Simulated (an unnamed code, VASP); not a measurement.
SnO2 in VASP and in the unnamed code

File POSCAR:

```
SnO2
1.0
   -1.8321023512      1.8321023512      6.0772896760
    1.8321023512     -1.8321023512      6.0772896760
    1.8321023512      1.8321023512     -6.0772896760
Sn O
2 4
Direct
    0.7500000000      0.2500000000      0.5000000000
    0.0000000000      0.0000000000      0.0000000000
    0.7963663280      0.7963663280      0.0000000000
    0.9536336720      0.4536336720      0.5000000000
    0.2036336720      0.2036336720      0.0000000000
    0.5463663280      0.0463663280      0.5000000000
```

The input INCAR.step1:

```
PREC     = Accurate       # precision mode
ENCUT    = 520            # plane-wave cutoff, eV
ISMEAR   = 0              # smearing method
SIGMA    = 0.05           # smearing width, eV
LREAL    = False          # projectors in reciprocal space
LASPH    = True           # aspherical terms in the spheres
NELM     = 60             # most SCF steps
NBANDS   = 35             # bands
GGA      = PE             # functional
ALGO     = Normal         # electronic algorithm
EDIFF    = 1E-4           # SCF threshold, eV
LWAVE    = True           # write WAVECAR
LCHARG   = False          # write CHGCAR
```

Contents of INCAR.step2:

```
PREC     = Accurate       # precision mode
ENCUT    = 520            # plane-wave cutoff, eV
EDIFF    = 1E-6           # SCF threshold, eV
ISMEAR   = 0              # smearing method
SIGMA    = 0.05           # smearing width, eV
LREAL    = False          # projectors in reciprocal space
LASPH    = True           # aspherical terms in the spheres
NELM     = 60             # most SCF steps
ALGO     = Normal         # electronic algorithm
ISIF     = 2              # what is computed and relaxed
LWAVE    = False          # write WAVECAR
LCHARG   = False          # write CHGCAR
METAGGA  = R2SCAN         # meta-GGA
LMIXTAU  = True         
NBANDS   = 35             # bands
ISTART   = 1
```

KPOINTS

```
Automatic mesh
0
Gamma
  10 10 10
```

Input for the unnamed code:

```yaml
crystal:
  lattice:
    - [-1.8321023512, 1.8321023512, 6.077289676]
    - [1.8321023512, -1.8321023512, 6.077289676]
    - [1.8321023512, 1.8321023512, -6.077289676]
  atoms:
    - { symbol: Sn, position: [0.75, 0.25, 0.5] }
    - { symbol: Sn, position: [0.0, 0.0, 0.0] }
    - { symbol: O, position: [0.796366328, 0.796366328, 0.0] }
    - { symbol: O, position: [0.953633672, 0.453633672, 0.5] }
    - { symbol: O, position: [0.203633672, 0.203633672, 0.0] }
    - { symbol: O, position: [0.546366328, 0.046366328, 0.5] }
basis:
  ecutwfc: 500
kpoints:
  mp_grid: { grid: [10, 10, 10] }
hamiltonian:
  xc: r2scan
scf:
  occupations: { method: gaussian, width: 0.05 }
output:
  forces: true
  stress: true
  eigenvalues: true
```

Alike in both runs: task single point; functional r2SCAN; k mesh 10 × 10 × 10; occupations gaussian, width 0.05 eV; no spin polarisation.

|  | VASP | unnamed code |
| --- | --- | --- |
| version | VASP 6.6.1 | unnamed code |
| potentials or method | VASP PAW PBE potentials, release 64 (Sn_d, O) | scalar-relativistic, plane waves, PAW |
| plane-wave cutoff (eV) | 520 | 500 |
| valence electrons in the cell | 52 | 52 |

The unnamed code gave:

| Item | Value |
| --- | --- |
| gap on the k mesh at the Fermi level (eV) | 2.24 |
| least direct gap on the mesh (eV) | 2.56 |
| pressure (GPa) | 12.1 |
| traceless stress, the component that is largest in VASP (GPa) | -20.99 |
| rms of the force components (eV/Å) | 0.860 |

Q: Estimate VASP's values.

A: gap on the k mesh at the Fermi level (eV): 2.26; least direct gap on the mesh (eV): 2.59; pressure (GPa): 13.2; traceless stress, the component that is largest in VASP (GPa): -21.87; rms of the force components (eV/Å): 0.888.

VASP's potentials were made for PBE, not for r2SCAN. Atom by atom the forces differ by 0.028 eV/Å (rms over components).

Cost of the runs:

|  | VASP | unnamed code |
| --- | --- | --- |
| wall time | not given | 26 s |
| run on | 1 core | 1 thread |
| processor | virtual AMD Turin | Intel Xeon at 2.7 GHz |
| launch command | `mpirun -np 1 vasp_std > vasp.out` | `dft run input.yaml --threads 1 --pin off --max-ram 2560MiB --backend cpu --events-out ev --progress --plain --runs-dir out` |

Each time is that of a single run on a host shared with other jobs, which can slow it. A run may also have computed things that aren't shown. The unnamed code was a development build. These times show the scale of the cost.
